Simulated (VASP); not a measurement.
**InSb: single point with PBE**

The system is InSb.

```
In Sb
1.0
     0.00000    3.31760    3.31760
     3.31760    0.00000    3.31760
     3.31760    3.31760    0.00000
In Sb
1 1
Direct
  0.00000 0.00000 0.00000
  0.25000 0.25000 0.25000
```

```
Program                 : VASP 6.6.1
Task                    : single point
Functional              : PBE
Potentials or basis     : VASP PAW PBE potentials, release 64 (In_d, Sb)
Cutoff                  : 400 eV
k mesh                  : 12 × 12 × 12
Occupations             : gaussian, width 0.1 eV
Spin                    : no spin polarisation
Dipole correction       : no
k mesh for the DOS      : 18 × 18 × 18
Occupations for the DOS : tetrahedron
Further INCAR settings  : ALGO = Normal; EDIFF = 1e-06
```

```yaml
Valence_electrons_inside_the_program's_atomic_spheres: In 11.39; Sb 2.46
```

Levels at points of the mesh, in eV from the Fermi level:
```csv
k point,band 5,band 6,band 7,band 8,band 9,band 10,band 11,band 12,band 13
"(0.00, 0.00, 0.00)",-14.40,-10.29,-0.59,0.00,0.00,0.00,2.97,2.97,2.97
"(0.50, 0.00, 0.00)",-14.40,-9.09,-5.30,-0.90,-0.90,0.42,3.80,3.80,6.12
"(0.50, 0.50, 0.00)",-14.39,-8.57,-5.62,-2.04,-2.04,1.36,1.47,7.73,7.73
```

It took 83 s on 1 thread of Intel(R) Xeon(R) Processor (Emerald Rapids) (shared host), peak memory 0.28 GiB.

Caveat: spin-orbit coupling is left out, which moves the levels of the heavy elements.
